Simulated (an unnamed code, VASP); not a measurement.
**One calculation of C, two programs**

```xyz
3
Lattice="5.6952 0.0000 0.0000 -2.8476 4.9322 0.0000 0.0000 0.0000 1.2767" Properties=species:S:1:pos:R:3 pbc="T T T"
C    -2.8476    4.9322    0.0000
C     0.0000    3.2881    0.6383
C     2.8476    1.6441    0.6383
```

Alike in both runs: task single point; functional LDA; k mesh 7 × 7 × 27; occupations fermi-dirac, width 0.1 eV; no spin polarisation.

|  | VASP | unnamed code |
| --- | --- | --- |
| version | VASP 6.6.1 | unnamed code |
| potentials or method | VASP PAW LDA potentials, release 64 (C), cutoff 520 eV | plane waves (420 eV) with PAW, scalar-relativistic |
| valence electrons in the cell | 12 | 12 |

```tsv
	VASP	unnamed code	unnamed code less VASP
pressure (GPa)	0.0	0.1	+0.09
traceless stress, the component that is largest in VASP (GPa)	-0.93	-0.94	-0.016
```

LDA's correlation is that of Perdew and Zunger in VASP and of Perdew and Wang (1992) in the unnamed code.

Run times:

|  | VASP | unnamed code |
| --- | --- | --- |
| wall time | not given | 1.3 s |
| run on | 1 core | 2 threads |
| processor | Intel Xeon Platinum 8488C (Sapphire Rapids) | Arm Neoverse V1 |
| launch command | `mpirun -np 1 vasp_std > vasp.out` | not recorded |

Each run was timed once on a shared host, so it is rough. A time includes anything else that the run computed. The unnamed code was a development build. These times show the scale of the cost.
